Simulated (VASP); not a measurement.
# P (P-6c2) in VASP: further runs, part 2 of 2

VASP 6.6.1.

### 3 Single point, PBE

This run uses another cell than the first one, of 16.40 Å³/atom.

File INCAR:

```
ALGO     = Normal         # electronic algorithm
EDIFF    = 1E-6           # SCF threshold, eV
ENCUT    = 520            # plane-wave cutoff, eV
GGA      = PE             # functional
ISIF     = 2              # what is computed and relaxed
ISMEAR   = 0              # smearing method
LASPH    = T              # aspherical terms in the spheres
LCHARG   = F              # write CHGCAR
LREAL    = F              # projectors in reciprocal space
LWAVE    = F              # write WAVECAR
NBANDS   = 30             # bands
NELM     = 80             # most SCF steps
PREC     = Accurate       # precision mode
SIGMA    = 0.1            # smearing width, eV
```

File KPOINTS:

```
k-points
0
Gamma
  6 6 4
```

File POSCAR:

```
P
1.0
    4.8421388507     -0.0000000031      0.0000000000
   -2.4210694227      4.1934152549      0.0000000000
    0.0000000000      0.0000000000      6.4596547776
P
8
Direct
   -0.0220640990      0.7111166960      0.7500000000
    0.2888833040      0.2668192051      0.7500000000
    0.7331807949      1.0220640990      0.7500000000
    0.7331807949      0.7111166960      0.2500000000
    0.2888833040      1.0220640990      0.2500000000
   -0.0220640990      0.2668192051      0.2500000000
    0.3333333333      0.6666666667      0.5000000000
    0.3333333333      0.6666666667      0.0000000000
```

Potentials or basis: VASP PAW PBE potentials, release 64 (P).

On the command line:

```sh
> cat potpaw_PBE.64/P/POTCAR > POTCAR
> mpirun -np 1 vasp_std > vasp.out
```

Run time: 2.2 min. Hardware: 1 thread of Intel Xeon 8259CL, shared host; peak memory 0.25 GiB.

The run converged. Its results:

| Property | Result |
| --- | --- |
| Free energy | -39.8325 eV |
| Pressure | 0.0 GPa |
| Largest force | 0.044 eV/Å |
| Band gap on the k mesh | zero (bands 20 and 21 overlap by 2.65 eV) |

Forces in eV/Å, atoms in the order of the input:
```
P   -0.007  0.043  0.000
P   -0.034 -0.028  0.000
P    0.041 -0.016  0.000
P    0.007  0.043  0.000
P   -0.041 -0.016  0.000
P    0.034 -0.028  0.000
P    0.000  0.000  0.000
P    0.000  0.000  0.000
```

Stress tensor (GPa, compression positive):
```
-0.08  0.00  0.00
 0.00 -0.08  0.00
 0.00  0.00  0.10
```

Levels at points of the mesh, in eV from the Fermi level:
```tsv
k point	band 16	band 17	band 18	band 19	band 20	band 21	band 22	band 23	band 24	band 25
(0.00, 0.00, 0.00)	-4.10	-3.51	-3.50	-3.20	-1.16	-1.16	0.63	2.66	3.37	3.37
(0.50, 0.00, 0.00)	-2.41	-2.17	-1.02	-0.96	-0.18	0.27	1.07	1.52	1.87	1.95
(0.00, 0.00, 0.50)	-4.34	-1.45	-1.45	-1.45	-1.45	-0.69	-0.69	2.35	2.35	2.35
(0.50, 0.00, 0.50)	-2.38	-1.36	-1.36	-1.06	-1.06	0.35	0.35	1.10	1.10	1.95
```

### 4 Single point, PBE

This run uses another cell than the first one, of 16.51 Å³/atom.

File INCAR:

```
SYSTEM = P
PREC = Accurate
ENCUT = 520
EDIFF = 1E-6
ISMEAR = 0
SIGMA = 0.1
LREAL = .False.
LASPH = .True.
NELM = 60
ALGO = Normal
ISIF = 2
LWAVE = .False.
LCHARG = .True.
GGA = PE
LELF = .True.
LVHAR = .True.
NBANDS = 30
```

File KPOINTS:

```
Automatic mesh
0
Gamma
  12 12 6
  0 0 0
```

File POSCAR:

```
P
1.0
    4.8624756256      0.0000000000      0.0000000000
   -2.4312378128      4.2110274171      0.0000000000
    0.0000000000      0.0000000000      6.4499063059
P
8
Direct
    0.9804769607      0.7142414161      0.7500000000
    0.2857585839      0.2662355447      0.7500000000
    0.7337644553      0.0195230393      0.7500000000
    0.7337644553      0.7142414161      0.2500000000
    0.2857585839      0.0195230393      0.2500000000
    0.9804769607      0.2662355447      0.2500000000
    0.3333333333      0.6666666667      0.5000000000
    0.3333333333      0.6666666667      0.0000000000
```

On the command line:

```sh
> cat potpaw_PBE.64/P/POTCAR > POTCAR
> mpirun -np 1 vasp_std > vasp.out
```

It took 7.2 min on 1 thread of Intel Xeon 8259CL, shared host; peak memory 0.35 GiB.

Results (log left out):

- Free energy: -39.8517 eV
- Pressure: -0.2 GPa
- Largest force: 0.041 eV/Å
- Band gap on the k mesh: zero (bands 20 and 21 overlap by 2.60 eV)

Forces in eV/Å, atoms in the order of the input:
```
P   -0.008  0.041  0.000
P   -0.031 -0.027  0.000
P    0.039 -0.013  0.000
P    0.008  0.041  0.000
P   -0.039 -0.013  0.000
P    0.031 -0.027  0.000
P    0.000  0.000  0.000
P    0.000  0.000  0.000
```

Stress tensor (GPa, compression positive):
```
-0.28  0.00  0.00
 0.00 -0.28  0.00
 0.00  0.00 -0.16
```

Levels at points of the mesh, in eV from the Fermi level:
```csv
k point,band 18,band 19,band 20,band 21,band 22,band 23
"(0.00, 0.00, 0.00)",-3.35,-3.27,-1.16,-1.16,0.66,2.60
"(0.50, 0.00, 0.00)",-1.05,-1.02,-0.21,0.23,1.03,1.53
"(0.00, 0.00, 0.50)",-1.47,-1.47,-1.47,-0.74,-0.74,2.35
"(0.50, 0.00, 0.50)",-1.43,-1.07,-1.07,0.29,0.29,1.10
```

### 5 Relaxation of cell and atoms, PBE

File INCAR:

```
SYSTEM = P
  PREC = Accurate
  ENCUT = 600
  EDIFF = 1E-7
  ISMEAR = 0
  SIGMA = 0.1
  LREAL = .FALSE.
  LASPH = .TRUE.
  NELM = 60
  ALGO = Normal
  ISIF = 3
  LWAVE = .FALSE.
  LCHARG = .FALSE.
  GGA = PE
  IBRION = 2
  NSW = 90
  EDIFFG = -0.04
```

File KPOINTS:

```
Automatic mesh
0
G
  6 6 4
  0 0 0
```

File POSCAR:

```
P
1.0
    4.4895887900      0.0000000000      0.0000000000
   -2.2447943900      3.8880979400      0.0000000000
    0.0000000000      0.0000000000      6.4620313000
P
8
Direct
    0.0891516600      0.7886993100      0.7500000000
    0.2113006900      0.3004523500      0.7500000000
    0.6995476500      0.9108483400      0.7500000000
    0.6995476500      0.7886993100      0.2500000000
    0.2113006900      0.9108483400      0.2500000000
    0.0891516600      0.3004523500      0.2500000000
    0.3333333300      0.6666666700      0.5000000000
    0.3333333300      0.6666666700      0.0000000000
```

On the command line:

```sh
> cat potpaw_PBE.64/P/POTCAR > POTCAR
> mpirun -np 1 vasp_std > vasp.out
```

Run time: 21 min. Hardware: 1 thread of Intel Xeon 8259CL, shared host; peak memory 0.27 GiB.

The run converged. Its results:

| Quantity | Value |
| --- | --- |
| Free energy | -39.2931 eV |
| Relaxed volume | 21.03 Å³/atom |
| Relaxed cell | a = 5.107 Å, b = 5.107 Å, c = 7.447 Å, α = 90.00°, β = 90.00°, γ = 120.00° |
| Space group after relaxing (to 0.1 Å) | P-6c2 (No. 188) |
| Energy gained by relaxing | 653.1 meV/atom |
| Ionic steps | 13 |
| Pressure after relaxing | -0.1 GPa |
| Largest force after relaxing | 0.032 eV/Å |
| Band gap on the k mesh | zero (bands 20 and 21 overlap by 0.48 eV) |

Forces on the atoms (eV/Å):
```
P    0.030  0.011  0.000
P   -0.024  0.021  0.000
P   -0.006 -0.032  0.000
P   -0.030  0.011  0.000
P    0.006 -0.032  0.000
P    0.024  0.021  0.000
P    0.000  0.000  0.000
P    0.000  0.000  0.000
```

Stress tensor (GPa, compression positive):
```
-0.11  0.00  0.00
 0.00 -0.11  0.00
 0.00  0.00 -0.21
```

The path:
| step | energy change (eV) | largest force (eV/Å) | pressure (GPa) | volume (Å³) |
| --- | --- | --- | --- | --- |
| 1 | 0.0000 | 1.1814 | 42.61 | 112.80 |
| 2 | -4.0436 | 1.3720 | -7.14 | 185.63 |
| 3 | -4.7459 | 1.1391 | 1.02 | 157.44 |
| 4 | -4.7501 | 1.1616 | 0.10 | 159.75 |
| 5 | -5.0754 | 0.7730 | -0.03 | 162.30 |
| 6 | -5.1788 | 0.2307 | 1.05 | 164.83 |
| 7 | -5.1852 | 0.0997 | 0.64 | 164.20 |
| 8 | -5.1860 | 0.0258 | 0.73 | 164.35 |
| 9 | -5.2031 | 0.0894 | -0.13 | 166.99 |
| 10 | -5.2062 | 0.1339 | -0.66 | 168.82 |
| 11 | -5.2176 | 0.0462 | -0.38 | 168.77 |
| 12 | -5.2204 | 0.1193 | -0.15 | 168.73 |
| 13 | -5.2251 | 0.0322 | -0.14 | 168.21 |

Final structure:
```cif
data_structure
_symmetry_space_group_name_H-M 'P 1'
_symmetry_Int_Tables_number 1
_cell_length_a 5.1069
_cell_length_b 5.1069
_cell_length_c 7.4472
_cell_angle_alpha 90.000
_cell_angle_beta 90.000
_cell_angle_gamma 120.000
_cell_volume 168.21
loop_
_atom_site_label
_atom_site_type_symbol
_atom_site_fract_x
_atom_site_fract_y
_atom_site_fract_z
_atom_site_occupancy
P1 P 0.07517 0.79744 0.75000 1
P2 P 0.20256 0.27773 0.75000 1
P3 P 0.72227 0.92483 0.75000 1
P4 P 0.72227 0.79744 0.25000 1
P5 P 0.20256 0.92483 0.25000 1
P6 P 0.07517 0.27773 0.25000 1
P7 P 0.33333 0.66667 0.50000 1
P8 P 0.33333 0.66667 0.00000 1
```

Levels at points of the mesh, in eV from the Fermi level:
| k point | band 18 | band 19 | band 20 | band 21 | band 22 | band 23 |
| --- | --- | --- | --- | --- | --- | --- |
| (0.00, 0.00, 0.00) | -3.32 | -0.08 | -0.08 | 0.11 | 0.12 | 0.47 |
| (0.50, 0.00, 0.00) | -1.95 | -1.30 | -0.04 | 0.17 | 0.17 | 0.44 |
| (0.00, 0.00, 0.50) | -2.15 | -2.15 | -2.15 | -0.10 | -0.10 | 2.39 |
| (0.50, 0.00, 0.50) | -1.84 | -0.81 | -0.81 | -0.13 | -0.13 | 0.90 |

Caveat: the volume moved by over 15 % at a fixed basis, so the end points are rough.

### 6 The runs side by side

| task | cell | k mesh | cutoff (eV) | gap on the mesh (eV) | pressure (GPa) | largest force (eV/Å) |
| --- | --- | --- | --- | --- | --- | --- |
| single point | a = 4.490, b = 4.490, c = 6.462 Å, angles 90.0, 90.0, 120.0°, 8 atoms, atomic positions A | 6 × 6 × 4 | 520 | none | 42.6 | 1.18 |
| single point | a = 4.842, b = 4.842, c = 6.460 Å, angles 90.0, 90.0, 120.0°, 8 atoms, atomic positions B | 6 × 6 × 4 | 520 | none | 0.0 | 0.04 |
| single point | a = 4.862, b = 4.862, c = 6.450 Å, angles 90.0, 90.0, 120.0°, 8 atoms, atomic positions C | 12 × 12 × 6 | 520 | none | -0.2 | 0.04 |
| relaxation of cell and atoms | relaxed from a = 4.490, b = 4.490, c = 6.462 Å, angles 90.0, 90.0, 120.0°, 8 atoms, atomic positions A | 6 × 6 × 4 | 600 | none | -0.1 | 0.03 |

Alike in all rows: level PBE; potentials or basis VASP PAW PBE potentials, release 64 (P); no spin polarisation; smearing gaussian 0.1 eV.

Caveats: the stress differs along the axes, from 38 to 51 GPa (at least some runs); forces of over 1 eV/Å act on the atoms, so gaps and moduli don't describe the material at rest (at least some runs); the volume moved by over 15 % at a fixed basis, so the end points are rough (at least some runs).

Absolute energies hang on the potentials; compare differences alone.
